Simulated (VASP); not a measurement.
# H14SO6 in VASP: single point with PBE+D3(BJ)

Aim: the single point of H14SO6 with PBE+D3(BJ).

All numbers are computed with VASP 6.6.1; they aren't measurements. Logs are shortened: lines on timing, memory, paths and dates and some standing lists are left out, and cuts for length are marked.

**1. The cell of the first run**

The cell holds a disordered packing, 21 atoms: a = 6.214 Å, b = 6.214 Å, c = 6.214 Å, α = 90.00°, β = 90.00°, γ = 90.00°.

**2. Single point, PBE+D3(BJ)**

INCAR reads:

```
SYSTEM = H14SO6
ALGO = Normal
EDIFF = 1E-7
ENCUT = 520
GGA = PE
ISIF = 2
ISMEAR = -1
IVDW = 12
LASPH = .True.
LCHARG = .False.
LREAL = Auto
LWAVE = .False.
NBANDS = 44
NELM = 80
PREC = Accurate
SIGMA = 0.05
```

KPOINTS reads:

```
k-points
0
Gamma
  1 1 1
  0 0 0
```

POSCAR reads:

```
H14SO6
1.0
    6.2144650000      0.0000000000      0.0000000000
    0.0000000000      6.2144650000      0.0000000000
    0.0000000000      0.0000000000      6.2144650000
O H S
6 14 1
Direct
    0.9114862343      0.2178284351      0.1210645563
    0.7708323186      0.6931321457      0.9691665489
    0.1321321485      0.5946349569      0.4360682454
    0.3846487243      0.4716587990      0.9291884366
    0.1050239289      0.2033105287      0.6888811664
    0.2250307372      0.8867716650      0.0980163462
    0.9544826184      0.3612945953      0.1697632617
    0.8080293241      0.1658446468      0.2297517888
    0.6861839256      0.8253772779      0.9598715321
    0.6584789627      0.5827865414      0.9456198955
    0.2793750608      0.6407520699      0.4674710912
    0.1182152024      0.4571870309      0.5127160470
    0.2977819149      0.6032745882      0.9195371765
    0.3054988557      0.3649497732      0.8425875747
   -0.0087391128      0.1974572914      0.7986592797
    0.1512473372      0.0540770607      0.6709581821
    0.1264345350      1.0114360044      0.1070530681
    0.1480222080      0.7738696137      0.1773472111
    0.4494788027      0.9358092271      0.2810118981
    0.7117587377      0.7867829805      0.3879707530
    0.5889267357      0.9548206681      0.4551824406
```

Potentials or basis: VASP PAW PBE potentials, release 64 (O, H, S).

Run with:

```bash
cat potpaw_PBE.64/O/POTCAR potpaw_PBE.64/H/POTCAR potpaw_PBE.64/S/POTCAR > POTCAR
mpirun -np 1 vasp_gam > vasp.out
```

OUTCAR:

```text
SYSTEM = H14SO6
   EDIFF = 1E-7
   ENCUT = 520
   GGA = PE
   ISIF = 2
   ISMEAR = -1
   IVDW = 12
   LASPH = .True.
   LREAL = Auto
   NELM = 80
   PREC = Accurate
 IVDW          = 12

 ion  position               nearest neighbor table
   1  0.911  0.218  0.121-   7 0.98   8 0.99
   2  0.771  0.693  0.969-   9 0.98  10 0.99
   3  0.132  0.595  0.436-  11 0.98  12 0.98
   4  0.385  0.472  0.929-  13 0.98  14 0.99
   5  0.105  0.203  0.689-  16 0.98  15 0.98
   6  0.225  0.887  0.098-  18 0.98  17 0.99
   7  0.954  0.361  0.170-   1 0.98
   8  0.808  0.166  0.230-   1 0.99
   9  0.686  0.825  0.960-   2 0.98
  10  0.658  0.583  0.946-   2 0.99
  11  0.279  0.641  0.467-   3 0.98
  12  0.118  0.457  0.513-   3 0.98
  13  0.298  0.603  0.920-   4 0.98
  14  0.305  0.365  0.843-   4 0.99
  15  0.991  0.197  0.799-   5 0.98
  16  0.151  0.054  0.671-   5 0.98
  17  0.126  0.011  0.107-   6 0.99
  18  0.148  0.774  0.177-   6 0.98
  19  0.449  0.936  0.281-  21 1.39
  20  0.712  0.787  0.388-  21 1.36
  21  0.589  0.955  0.455-  20 1.36  19 1.39

  LATTYP: Found a simple cubic cell.
 ALAT       =     6.2144650000

  Lattice vectors:

 A1 = (   6.2144650000,   0.0000000000,   0.0000000000)
 A2 = (   0.0000000000,   6.2144650000,   0.0000000000)
 A3 = (   0.0000000000,   0.0000000000,   6.2144650000)

Analysis of symmetry for initial positions (statically):
=====================================================================
 Subroutine PRICEL returns:
 Original cell was already a primitive cell.

 Routine SETGRP: Setting up the symmetry group for a
 simple cubic supercell.

 Subroutine GETGRP returns: Found  1 space group operations
 (whereof  1 operations were pure point group operations)
 out of a pool of 48 trial point group operations.

The static configuration has the point symmetry C_1 .

Analysis of symmetry for dynamics (positions and initial velocities):
=====================================================================
 Subroutine PRICEL returns:
 Original cell was already a primitive cell.

 Routine SETGRP: Setting up the symmetry group for a
 simple cubic supercell.

 Subroutine GETGRP returns: Found  1 space group operations
 (whereof  1 operations were pure point group operations)
 out of a pool of 48 trial point group operations.

The dynamic configuration has the point symmetry C_1 .

 Subroutine INISYM returns: Found  1 space group operations
 (whereof  1 operations are pure point group operations),
 and found     1 'primitive' translations

----------------------------------------------------------------------------------------

                                     Primitive cell

  volume of cell :     240.0000

  direct lattice vectors                    reciprocal lattice vectors
     6.214465000  0.000000000  0.000000000     0.160914898  0.000000000  0.000000000
     0.000000000  6.214465000  0.000000000     0.000000000  0.160914898  0.000000000
     0.000000000  0.000000000  6.214465000     0.000000000  0.000000000  0.160914898

  length of vectors
     6.214465000  6.214465000  6.214465000     0.160914898  0.160914898  0.160914898

  position of ions in fractional coordinates (direct lattice)
     0.911486234  0.217828435  0.121064556
     0.770832319  0.693132146  0.969166549
     0.132132148  0.594634957  0.436068245
     0.384648724  0.471658799  0.929188437
     0.105023929  0.203310529  0.688881166
     0.225030737  0.886771665  0.098016346
[... 13 lines left out ...]
     0.711758738  0.786782980  0.387970753
     0.588926736  0.954820668  0.455182441

  ion indices of the primitive-cell ions
   primitive index   ion index
                 1           1
                 2           2
                 3           3
                 4           4
                 5           5
                 6           6
[... 13 lines left out ...]
                20          20
                21          21

----------------------------------------------------------------------------------------

 KPOINTS: k-points

Automatic generation of k-mesh.
 Grid dimensions read from file:
 generate k-points for:    1    1    1

 Generating k-lattice:

  Cartesian coordinates                     Fractional coordinates (reciprocal lattice)
     0.160914898  0.000000000  0.000000000     1.000000000  0.000000000  0.000000000
     0.000000000  0.160914898  0.000000000     0.000000000  1.000000000  0.000000000
     0.000000000  0.000000000  0.160914898     0.000000000  0.000000000  1.000000000

  Length of vectors
     0.160914898  0.160914898  0.160914898

  Shift w.r.t. Gamma in fractional coordinates (k-lattice)
     0.000000000  0.000000000  0.000000000

 Subroutine IBZKPT returns following result:
 ===========================================

 Found      1 irreducible k-points:

 Following reciprocal coordinates:
            Coordinates               Weight
  0.000000  0.000000  0.000000      1.000000
   k-points           NKPTS =      1   k-points in BZ     NKDIM =      1   number of bands    NBANDS=     44
   number of dos      NEDOS =    301   number of ions     NIONS =     21
   total plane-waves  NPLWV = 110592
   dimension x,y,z NGX =    48 NGY =   48 NGZ =   48
   dimension x,y,z NGXF=    96 NGYF=   96 NGZF=   96
   ions per type =               6  14   1
   NGX,Y,Z   is equivalent  to a cutoff of  12.84, 12.84, 12.84 a.u.
   NGXF,Y,Z  is equivalent  to a cutoff of  25.68, 25.68, 25.68 a.u.
 SYSTEM =  H14SO6
   PREC   = accura    normal or accurate (medium, high low for compatibility)
   ISTART =      0    job   : 0-new  1-cont  2-samecut
   ICHARG =      2    charge: 1-file 2-atom 10-const
   ISPIN  =      1    spin polarized calculation?
   LNONCOLLINEAR =      F non collinear calculations
   LSORBIT =      F    spin-orbit coupling
   LASPH  =      T    aspherical Exc in radial PAW
   ENCUT  =  520.0 eV  38.22 Ry    6.18 a.u.  11.55 11.55 11.55*2*pi/ulx,y,z
   NELM   =     80;   NELMIN=  2; NELMDL= -5     # of ELM steps
   EDIFF  = 0.1E-06   stopping-criterion for ELM
   LREAL  =      T    real-space projection
   EDIFFG = 0.1E-05   stopping-criterion for IOM
   NSW    =      0    number of steps for IOM
   IBRION =     -1    ionic relax: 0-MD 1-quasi-New 2-CG
   NFREE  =      0    steps in history (QN), initial steepest desc. (CG)
   ISIF   =      2    stress and relaxation
   ISYM   =      2    0-nonsym 1-usesym 2-fastsym
   POTIM  = 0.5000    time-step for ionic-motion
   TEBEG  =    0.0;   TEEND  =   0.0 temperature during run
   PSTRESS=    0.0 pullay stress
   NELECT =      56.0000    total number of electrons
   NUPDOWN=      -1.0000    fix difference up-down
   EMIN   =  10.00;   EMAX   =-10.00  energy-range for DOS
   EFERMI =   0.00;   METHOD = LEGACY
   ISMEAR =    -1;   SIGMA  =   0.05  broadening in eV -4-tet -1-fermi 0-gaus
   EFERMI_NEDOS =   21; number of points for ismear=-14 and -15
   IALGO  =     38    algorithm
   IMIX   =      4    mixing-type and parameters
     AMIX     =   0.40;   BMIX     =  1.00
     AMIX_MAG =   1.60;   BMIX_MAG =  1.00
  volume/ion in A,a.u.               =      11.43        77.12
  Fermi-wavevector in a.u.,A,eV,Ry     =   1.007861  1.904580 13.820564  1.015783
  Thomas-Fermi vector in A             =   2.140692
   LORBIT       =      0    0 simple, 1 ext, 2 COOP (PROOUT), +10 PAW based schemes
   GGA     = PE    functional components
   LHFCALC =     F    Hartree Fock is set to
   AEXX    =    0.0000 exact exchange contribution
   IVDW    =    12    specifies the selected vdW correction
   LEPSILON=     F    determine dielectric tensor
   LRPA    =     F    only Hartree local field effects (RPA)
 non-spin polarized calculation
  energy-cutoff  :      520.00
  volume of cell :      240.00
 maximum number of plane-waves:      3226
 NGX is ok and might be reduce to    48
   NGX = 23   NGY = 23   NGZ = 23

 number of electron      56.0000009 magnetization

 Free energy of the ion-electron system (eV)
  ---------------------------------------------------
  ext. energy  EPLUGINS =         0.00000000
  ---------------------------------------------------
  free energy    TOTEN  =       -98.71599617 eV

  energy without entropy =      -98.71599617  energy(sigma->0) =      -98.71599617

 E-fermi :  -1.8987     XC(G=0):  -6.6697

 val. band max:       -3.0954017253   @ k =   0.0000   0.0000   0.0000
 cond. band min:       1.0847243831   @ k =   0.0000   0.0000   0.0000
 fundamental gap:      4.1801261084
 Fermi energy:        -1.8986644435

 k-point     1 :       0.0000    0.0000    0.0000
  band No.  band energies     occupation
      1     -22.6886      2.00000
      2     -22.2878      2.00000
      3     -22.0490      2.00000
      4     -21.8049      2.00000
      5     -21.6104      2.00000
      6     -21.2391      2.00000
[... 32 lines left out ...]
     39       7.0856      0.00000
     40       7.2799      0.00000
 [bands above 40 left out]

------------------------ aborting loop because EDIFF is reached ----------------------------------------

 Edisp (eV)   -0.78138

 E8    (eV) :    -0.1742

  FORCE on cell =-STRESS in cart. coord.  units (eV):
  Direction    XX          YY          ZZ          XY          YZ          ZX
  --------------------------------------------------------------------------------------
  -------------------------------------------------------------------------------------
  Total      -1.37311    -1.73949    -0.89542     0.34580    -0.10907     0.09769
  in kB      -9.16651   -11.61239    -5.97759     2.30845    -0.72814     0.65218
  external pressure =       -8.92 kB  Pullay stress =        0.00 kB

 VOLUME and BASIS-vectors are now :
 -----------------------------------------------------------------------------
  energy-cutoff  :      520.00
  volume of cell :      240.00
      direct lattice vectors                 reciprocal lattice vectors
     6.214465000  0.000000000  0.000000000     0.160914898  0.000000000  0.000000000
     0.000000000  6.214465000  0.000000000     0.000000000  0.160914898  0.000000000
     0.000000000  0.000000000  6.214465000     0.000000000  0.000000000  0.160914898

 POSITION                                       TOTAL-FORCE (eV/Angst)
 -----------------------------------------------------------------------------------
      5.66440      1.35369      0.75235         0.096905      0.115069      0.011841
      4.79031      4.30745      6.02285        -0.203320      0.044131      0.021919
      0.82113      3.69534      2.70993         0.085360      0.005460      0.032789
      2.39039      2.93111      5.77441        -0.182946      0.094455     -0.143357
      0.65267      1.26347      4.28103        -0.065405     -0.124459      0.075088
      1.39845      5.51081      0.60912        -0.011843      0.009100      0.016049
[... 13 lines left out ...]
      4.42320      4.88944      2.41103        -0.073161      0.106169      0.047796
      3.65986      5.93370      2.82872        -0.009242     -0.126431     -0.221954
 -----------------------------------------------------------------------------------
    total drift:                                0.008557      0.001278      0.010615

  FREE ENERGIE OF THE ION-ELECTRON SYSTEM (eV)
  ---------------------------------------------------
  free  energy   TOTEN  =       -99.4973775905 eV

  energy  without entropy=      -99.4973775904  energy(sigma->0) =      -99.49737759
```

It took 50 s on 1 thread of Intel Xeon 8259CL, shared host; peak memory 0.3 GiB.

Results:

| Quantity | Value |
| --- | --- |
| Free energy | -99.4974 eV |
| Pressure | -0.9 GPa |
| Largest force | 0.256 eV/Å |
| Dispersion energy per atom | -0.037 eV |

Forces in eV/Å, atoms in the order of the input:
```
O    0.097  0.115  0.012
O   -0.203  0.044  0.022
O    0.085  0.005  0.033
O   -0.183  0.094 -0.143
O   -0.065 -0.124  0.075
O   -0.012  0.009  0.016
H    0.006 -0.046 -0.082
H   -0.063 -0.083 -0.024
H    0.218 -0.095 -0.016
H    0.019  0.031  0.003
H   -0.037  0.010 -0.020
H   -0.084 -0.061  0.005
H    0.154 -0.090  0.098
H    0.070 -0.001  0.032
H    0.074  0.027  0.018
H   -0.021  0.132 -0.024
H   -0.018  0.055 -0.058
H   -0.002 -0.049  0.028
H    0.048  0.048  0.199
H   -0.073  0.106  0.048
S   -0.009 -0.126 -0.222
```

Caveat: the k points lie up to 1.01 Å⁻¹ apart, too coarse for converged energies, forces and pressures.
